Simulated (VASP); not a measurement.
A run of VASP 6.6.1:

INCAR

```
ALGO = Normal ; EDIFF = 1E-6
ENCUT = 500 ; GGA = PE
GGA_COMPAT = F ; ISIF = 2
ISMEAR = 0 ; LASPH = T
LCHARG = T ; LELF = T
LREAL = F ; LVHAR = T
LWAVE = F ; NBANDS = 30
NELM = 120 ; PREC = Accurate
SIGMA = 0.2
```

File KPOINTS:

```
k-points
0
Gamma
  3 3 3
```

Contents of POSCAR:

```
ZrSi7
1.0
    7.2950882842      0.0000000035      0.0000000000
   -3.6475441452      6.3177317752      0.0000000000
    0.0000000000      0.0000000000      5.1879493433
Zr Si
1 7
Direct
    0.0000000000      0.0000000000      0.0000000000
    0.3504544479      0.0000000000      0.0000000000
    0.0000000000      0.3504544479      0.0000000000
    0.6495455521      0.6495455521      0.0000000000
    0.6495455521      0.0000000000      0.0000000000
    0.0000000000      0.6495455521      0.0000000000
    0.3504544479      0.3504544479      0.0000000000
    0.0000000000      0.0000000000      0.5000000000
```

Potentials or basis: VASP PAW PBE potentials, release 64 (Zr_sv, Si).

Command:

```sh
$ cat potpaw_PBE.64/Zr_sv/POTCAR potpaw_PBE.64/Si/POTCAR > POTCAR
$ mpirun -np 1 vasp_std > vasp.out
```

Hardware: 1 thread of Intel Xeon 8481C, with other jobs on the host.

Question: How long does it take, and how much memory?

Answer: Run time: 56 s on 1 thread of Intel Xeon 8481C (shared host), peak memory 0.33 GiB. Counts: scf iterations 15, k points 6.
